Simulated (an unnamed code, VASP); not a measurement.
# Two plane-wave programs on WS2

Contents of INCAR:

```
SYSTEM = WS2
  ALGO = Normal
  EDIFF = 1E-6
  ENCUT = 520
  GGA = PS
  ISIF = 2
  ISMEAR = 0
  LASPH = .True.
  LCHARG = .True.
  LELF = .True.
  LREAL = .False.
  LVHAR = .True.
  LWAVE = .False.
  NBANDS = 35
  NELM = 100
  PREC = Accurate
  SIGMA = 0.05
```

The input KPOINTS:

```
k-points
0
Gamma
  12 12 2
  0 0 0
```

Contents of POSCAR:

```
WS2
1.0
    3.2280036364      0.0000000000      0.0000000000
   -1.6140018182      2.7955331526      0.0000000000
    0.0000000000      0.0000000000     13.0266084735
W S
2 4
Direct
    0.3333333333      0.6666666667      0.2500000000
    0.6666666667      0.3333333333      0.7500000000
    0.3333333333      0.6666666667      0.6265487320
    0.6666666667      0.3333333333      0.1265487320
    0.3333333333      0.6666666667      0.8734512680
    0.6666666667      0.3333333333      0.3734512680
```

Input for the unnamed code:

```yaml
crystal:
  lattice:
    - [3.2280036364, 0.0, 0.0]
    - [-1.6140018182, 2.7955331526, 0.0]
    - [0.0, 0.0, 13.0266084735]
  atoms:
    - { symbol: W, position: [0.3333333333, 0.6666666667, 0.25] }
    - { symbol: W, position: [0.6666666667, 0.3333333333, 0.75] }
    - { symbol: S, position: [0.3333333333, 0.6666666667, 0.626548732] }
    - { symbol: S, position: [0.6666666667, 0.3333333333, 0.126548732] }
    - { symbol: S, position: [0.3333333333, 0.6666666667, 0.873451268] }
    - { symbol: S, position: [0.6666666667, 0.3333333333, 0.373451268] }
basis:
  ecutwfc: 420
kpoints:
  mp_grid: { grid: [12, 12, 2] }
hamiltonian:
  xc: pbesol
  pseudopotentials: { kind: paw, paw: { folder: soft_1 } }
scf:
  occupations: { method: gaussian, width: 0.05 }
output:
  forces: true
  stress: true
  eigenvalues: true
```

Alike in both runs: task single point; functional PBEsol; k mesh 12 × 12 × 2; occupations gaussian, width 0.05 eV; no spin polarisation.

|  | VASP | unnamed code |
| --- | --- | --- |
| version | VASP 6.6.1 | unnamed code |
| potentials or method | VASP PAW PBE potentials, release 64 (W_sv, S) | scalar-relativistic, plane waves, PAW |
| plane-wave cutoff (eV) | 520 | 420 |
| valence electrons in the cell | 52 | 52 |

```tsv
	VASP	unnamed code	unnamed code less VASP
gap on the k mesh at the Fermi level (eV)	1.15	1.14	-0.012
least direct gap on the mesh (eV)	1.69	1.69	-0.002
pressure (GPa)	-10.6	-10.7	-0.07
traceless stress, the component that is largest in VASP (GPa)	-0.57	-0.60	-0.030
rms of the force components (eV/Å)	0.582	0.590	+0.0076
```

VASP's potentials were made for PBE, not for PBEsol, and the unnamed code warns of the same on its side. Atom by atom the forces differ by 0.008 eV/Å (rms over components).

Neither program's run includes spin-orbit coupling.

Run times:

|  | unnamed code | VASP |
| --- | --- | --- |
| wall time | 9.5 s | not given |
| run on | 2 threads | 1 core |
| processor | Arm Neoverse N1 | Intel Xeon Platinum 8259CL (Skylake/Cascade Lake) |
| launch command | `dft run input.yaml --threads 2 --pin off --max-ram 4096MiB --backend cpu --events-out ev --progress --plain --runs-dir out` | `mpirun -np 1 vasp_std > vasp.out` |

Each time is that of a single run on a host shared with other jobs, which can slow it. A run may also have computed things that aren't shown. The unnamed code was a development build. These times show the scale of the cost.
